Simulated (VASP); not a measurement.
# Ni (Im-3m) in VASP: notebook

Ni is run at these levels: BLYP; tasks: single point.

Everything below comes from runs of VASP 6.6.1. Logs are shortened: lines on timing, memory, paths and dates and some standing lists are left out, and cuts for length are marked.

## 1. The cell of the first run

The structure is cubic, space group Im-3m (No. 229). The conventional cell has a = 2.843 Å, b = 2.843 Å, c = 2.843 Å, α = 90.00°, β = 90.00°, γ = 90.00°. Within 3.3 Å of Ni (site symmetry m-3m) lie 14 Ni at 2.46 to 2.84 Å.

## 2. Single point, BLYP

The input, INCAR:

```
SYSTEM = Ni
AGGAC = 1.0 ; AGGAX = 1.0
ALDAC = 0.0 ; ALDAX = 1.0
ALGO = Normal ; EDIFF = 1E-7
ENCUT = 520 ; GGA = B5
ISIF = 2 ; ISMEAR = -1
LASPH = .True. ; LCHARG = .True.
LELF = .True. ; LREAL = .False.
LVHAR = .True. ; LWAVE = .False.
NBANDS = 11 ; NELM = 100
PREC = Accurate ; SIGMA = 0.1
```

The input, KPOINTS:

```
k-points
0
Gamma
  16 16 16
  0 0 0
```

The input, POSCAR:

```
Ni
1.0
   -1.4214703369      1.4214703369      1.4214703369
    1.4214703369     -1.4214703369      1.4214703369
    1.4214703369      1.4214703369     -1.4214703369
Ni
1
Direct
    0.0000000000      0.0000000000      0.0000000000
```

Potentials or basis: VASP PAW PBE potentials, release 64 (Ni).

Command:

```bash
cat potpaw_PBE.64/Ni/POTCAR > POTCAR
mpirun -np 1 vasp_std > vasp.out
```

OUTCAR:

```text
SYSTEM = Ni
   EDIFF = 1E-7
   ENCUT = 520
   GGA = B5
   ISIF = 2
   ISMEAR = -1
   LASPH = .True.
   LREAL = .False.
   NELM = 100
   PREC = Accurate

 ion  position               nearest neighbor table
   1  0.000  0.000  0.000-

  LATTYP: Found a body centered cubic cell.
 ALAT       =     2.8429406738

  Lattice vectors:

 A1 = (  -1.4214703369,   1.4214703369,   1.4214703369)
 A2 = (   1.4214703369,  -1.4214703369,   1.4214703369)
 A3 = (   1.4214703369,   1.4214703369,  -1.4214703369)

Analysis of symmetry for initial positions (statically):
=====================================================================
 Subroutine PRICEL returns:
 Original cell was already a primitive cell.

 Routine SETGRP: Setting up the symmetry group for a
 body centered cubic supercell.

 Subroutine GETGRP returns: Found 48 space group operations
 (whereof 48 operations were pure point group operations)
 out of a pool of 48 trial point group operations.

The static configuration has the point symmetry O_h .

Analysis of symmetry for dynamics (positions and initial velocities):
=====================================================================
 Subroutine PRICEL returns:
 Original cell was already a primitive cell.

 Routine SETGRP: Setting up the symmetry group for a
 body centered cubic supercell.

 Subroutine GETGRP returns: Found 48 space group operations
 (whereof 48 operations were pure point group operations)
 out of a pool of 48 trial point group operations.

The dynamic configuration has the point symmetry O_h .

 Subroutine INISYM returns: Found 48 space group operations
 (whereof 48 operations are pure point group operations),
 and found     1 'primitive' translations

----------------------------------------------------------------------------------------

                                     Primitive cell

  volume of cell :      11.4888

  direct lattice vectors                    reciprocal lattice vectors
    -1.421470337  1.421470337  1.421470337     0.000000000  0.351748459  0.351748459
     1.421470337 -1.421470337  1.421470337     0.351748459  0.000000000  0.351748459
     1.421470337  1.421470337 -1.421470337     0.351748459  0.351748459  0.000000000

  length of vectors
     2.462058845  2.462058845  2.462058845     0.497447441  0.497447441  0.497447441

  position of ions in fractional coordinates (direct lattice)
     0.000000000  0.000000000  0.000000000

  ion indices of the primitive-cell ions
   primitive index   ion index
                 1           1

----------------------------------------------------------------------------------------

 KPOINTS: k-points

Automatic generation of k-mesh.
 Grid dimensions read from file:
 generate k-points for:   16   16   16

 Generating k-lattice:

  Cartesian coordinates                     Fractional coordinates (reciprocal lattice)
     0.000000000  0.021984279  0.021984279     0.062500000  0.000000000  0.000000000
     0.021984279  0.000000000  0.021984279     0.000000000  0.062500000  0.000000000
     0.021984279  0.021984279  0.000000000     0.000000000  0.000000000  0.062500000

  Length of vectors
     0.031090465  0.031090465  0.031090465

  Shift w.r.t. Gamma in fractional coordinates (k-lattice)
     0.000000000  0.000000000  0.000000000

 Subroutine IBZKPT returns following result:
 ===========================================

 Found    145 irreducible k-points:

 Following reciprocal coordinates:
            Coordinates               Weight
  0.000000  0.000000  0.000000      1.000000
  0.062500  0.000000  0.000000     12.000000
  0.125000  0.000000  0.000000     12.000000
  0.187500  0.000000  0.000000     12.000000
  0.250000  0.000000  0.000000     12.000000
  0.312500  0.000000  0.000000     12.000000
[... 16 lines left out ...]
  0.187500  0.187500  0.000000     24.000000
  0.250000  0.187500  0.000000     48.000000
 [... further k-points ...]
   k-points           NKPTS =    145   k-points in BZ     NKDIM =    145   number of bands    NBANDS=     11
   number of dos      NEDOS =    301   number of ions     NIONS =      1
   total plane-waves  NPLWV =   5832
   dimension x,y,z NGX =    18 NGY =   18 NGZ =   18
   dimension x,y,z NGXF=    36 NGYF=   36 NGZF=   36
   ions per type =               1
   NGX,Y,Z   is equivalent  to a cutoff of  12.15, 12.15, 12.15 a.u.
   NGXF,Y,Z  is equivalent  to a cutoff of  24.31, 24.31, 24.31 a.u.
 SYSTEM =  Ni
   PREC   = accura    normal or accurate (medium, high low for compatibility)
   ISTART =      0    job   : 0-new  1-cont  2-samecut
   ICHARG =      2    charge: 1-file 2-atom 10-const
   ISPIN  =      1    spin polarized calculation?
   LNONCOLLINEAR =      F non collinear calculations
   LSORBIT =      F    spin-orbit coupling
   LASPH  =      T    aspherical Exc in radial PAW
   ENCUT  =  520.0 eV  38.22 Ry    6.18 a.u.   4.58  4.58  4.58*2*pi/ulx,y,z
   NELM   =    100;   NELMIN=  2; NELMDL= -5     # of ELM steps
   EDIFF  = 0.1E-06   stopping-criterion for ELM
   LREAL  =      F    real-space projection
   EDIFFG = 0.1E-05   stopping-criterion for IOM
   NSW    =      0    number of steps for IOM
   IBRION =     -1    ionic relax: 0-MD 1-quasi-New 2-CG
   NFREE  =      0    steps in history (QN), initial steepest desc. (CG)
   ISIF   =      2    stress and relaxation
   ISYM   =      2    0-nonsym 1-usesym 2-fastsym
   POTIM  = 0.5000    time-step for ionic-motion
   TEBEG  =    0.0;   TEEND  =   0.0 temperature during run
   PSTRESS=    0.0 pullay stress
   NELECT =      10.0000    total number of electrons
   NUPDOWN=      -1.0000    fix difference up-down
   EMIN   =  10.00;   EMAX   =-10.00  energy-range for DOS
   EFERMI =   0.00;   METHOD = LEGACY
   ISMEAR =    -1;   SIGMA  =   0.10  broadening in eV -4-tet -1-fermi 0-gaus
   EFERMI_NEDOS =   21; number of points for ismear=-14 and -15
   IALGO  =     38    algorithm
   IMIX   =      4    mixing-type and parameters
     AMIX     =   0.40;   BMIX     =  1.00
     AMIX_MAG =   1.60;   BMIX_MAG =  1.00
  volume/ion in A,a.u.               =      11.49        77.53
  Fermi-wavevector in a.u.,A,eV,Ry     =   1.563089  2.953810 33.242395  2.443247
  Thomas-Fermi vector in A             =   2.665912
   LORBIT       =      0    0 simple, 1 ext, 2 COOP (PROOUT), +10 PAW based schemes
   GGA     = B5    functional components
   LHFCALC =     F    Hartree Fock is set to
   AEXX    =    0.0000 exact exchange contribution
   IVDW    =     0    specifies the selected vdW correction
   LEPSILON=     F    determine dielectric tensor
   LRPA    =     F    only Hartree local field effects (RPA)
 non-spin polarized calculation
  energy-cutoff  :      520.00
  volume of cell :       11.49
 maximum number of plane-waves:       322
   NGX =  9   NGY =  9   NGZ =  9

 number of electron      10.0000000 magnetization

 number of electron       9.9999998 magnetization

 Free energy of the ion-electron system (eV)
  ---------------------------------------------------
  ext. energy  EPLUGINS =         0.00000000
  ---------------------------------------------------
  free energy    TOTEN  =        -4.53970792 eV

  energy without entropy =       -4.46669974  energy(sigma->0) =       -4.50320383

 E-fermi :   8.8961     XC(G=0): -12.3486

 val. band max:        8.8916821321   @ k =  -0.3750   0.4375   0.1875
 cond. band min:       8.8986300473   @ k =   0.4375   0.0000   0.0000
 fundamental gap:      0.0069479152
 Fermi energy:         8.8961155250

 k-point     1 :       0.0000    0.0000    0.0000
  band No.  band energies     occupation
      1       0.5853      2.00000
      2       7.1201      2.00000
      3       7.1201      2.00000
      4       7.1201      2.00000
      5       8.3390      1.99242
      6       8.3390      1.99242
      7      35.1742      0.00000
      8      35.1742      0.00000
      9      35.1742      0.00000
     10      39.6555      0.00000
     11      39.6750      0.00000

 k-point     2 :       0.0625    0.0000    0.0000
  band No.  band energies     occupation
      1       0.7410      2.00000
      2       7.0857      2.00000
      3       7.1180      2.00000
      4       7.1895      2.00000
      5       8.3046      1.99462
      6       8.3417      1.99221
      7      33.7772      0.00000
      8      34.8353      0.00000
      9      34.9176      0.00000
     10      37.8990      0.00000
     11      38.1193      0.00000

 k-point     3 :       0.1250    0.0000    0.0000
  band No.  band energies     occupation
      1       1.2000      2.00000
      2       6.9884      2.00000
      3       7.1021      2.00000
      4       7.3911      2.00000
      5       8.2254      1.99756
      6       8.3503      1.99151
      7      30.8139      0.00000
      8      33.6484      0.00000
      9      34.3517      0.00000
     10      35.7003      0.00000
     11      36.8820      0.00000

 k-point     4 :       0.1875    0.0000    0.0000
  band No.  band energies     occupation
      1       1.9331      2.00000
      2       6.8450      2.00000
      3       7.0579      2.00000
      4       7.7046      1.99999
      5       8.1593      1.99874
      6       8.3663      1.99005
      7      27.5265      0.00000
      8      32.0972      0.00000
      9      33.6718      0.00000
     10      33.7474      0.00000
     11      36.1803      0.00000
[... 239 lines left out ...]
 k-point    22 :       0.4375    0.1250    0.0000
  band No.  band energies     occupation
      1       5.1430      2.00000
      2       6.3007      2.00000
      3       7.7379      1.99998
      4       8.2709      1.99616
      5       8.7406      1.65126
      6      11.1864      0.00000
      7      15.3493      0.00000
      8      24.1182      0.00000
      9      27.8167      0.00000
     10      34.1529      0.00000
     11      38.8663      0.00000

 k-point    23 :       0.1875    0.1875    0.0000
  band No.  band energies     occupation
      1       4.1605      2.00000
      2       6.5868      2.00000
      3       6.6871      2.00000
      4       8.0822      1.99942
      5       8.4870      1.96712
      6       9.0098      0.48570
      7      23.2737      0.00000
      8      23.7017      0.00000
      9      29.5631      0.00000
     10      35.2509      0.00000
     11      38.1293      0.00000

 k-point    24 :       0.2500    0.1875    0.0000
  band No.  band energies     occupation
      1       4.9460      2.00000
      2       6.4422      2.00000
      3       6.7481      2.00000
      4       8.1434      1.99892
      5       8.5336      1.94810
      6       9.7833      0.00028
      7      20.5178      0.00000
      8      22.5860      0.00000
      9      28.6647      0.00000
     10      35.3186      0.00000
     11      38.6904      0.00000

 [... further k-points ...]
[... 5 lines left out ...]
  --------------------------------------------------------------------------------------
  -------------------------------------------------------------------------------------
  Total        0.0128632      0.0128632      0.0128632     -0.0000000      0.0000000     -0.0000000
  in kB        1.7938459      1.7938459      1.7938459     -0.0000000      0.0000000     -0.0000000
  external PRESSURE =       1.7938459 kB  Pullay stress =       0.0000000 kB

 VOLUME and BASIS-vectors are now :
 -----------------------------------------------------------------------------
  energy-cutoff  :      520.00
  volume of cell :       11.49
      direct lattice vectors                 reciprocal lattice vectors
    -1.421470337  1.421470337  1.421470337     0.000000000  0.351748459  0.351748459
     1.421470337 -1.421470337  1.421470337     0.351748459  0.000000000  0.351748459
     1.421470337  1.421470337 -1.421470337     0.351748459  0.351748459  0.000000000

 POSITION                                       TOTAL-FORCE (eV/Angst)
 -----------------------------------------------------------------------------------
      0.00000      0.00000      0.00000         0.000000      0.000000     -0.000000
 -----------------------------------------------------------------------------------
    total drift:                                0.000000      0.000000      0.000000

  FREE ENERGIE OF THE ION-ELECTRON SYSTEM (eV)
  ---------------------------------------------------
  free  energy   TOTEN  =        -4.5397079215 eV

  energy  without entropy=       -4.4666997381  energy(sigma->0) =       -4.50320383
```

Wall time 24 s (1 thread of Intel Xeon 8259CL, shared host); peak memory 0.13 GiB.

Results:

```yaml
Free_energy: -4.5397 eV
Pressure: 0.2 GPa
Band_gap_on_the_k_mesh: zero (band 5 reaches 9.25 eV, above the bottom of band 6 at 8.28 eV)
```

Levels at points of the mesh, in eV from the Fermi level:
```tsv
k point	band 1	band 2	band 3	band 4	band 5	band 6	band 7	band 8	band 9	band 10
(0.00, 0.00, 0.00)	-8.31	-1.78	-1.78	-1.78	-0.56	-0.56	26.28	26.28	26.28	30.76
(0.50, 0.00, 0.00)	-4.03	-2.64	-0.60	-0.42	0.35	0.62	6.35	18.89	19.26	23.42
(0.50, 0.50, 0.50)	-3.62	-3.62	0.14	0.14	0.14	9.61	9.61	9.61	15.63	15.63
```

Caveat: the PAW data sets were made with another functional, which shifts forces and pressure a little; the run has no spin polarisation. Spin polarisation is off, so any magnetic state and its effect on volume and gap are missing.

(Part 1 of 2 ends here.)
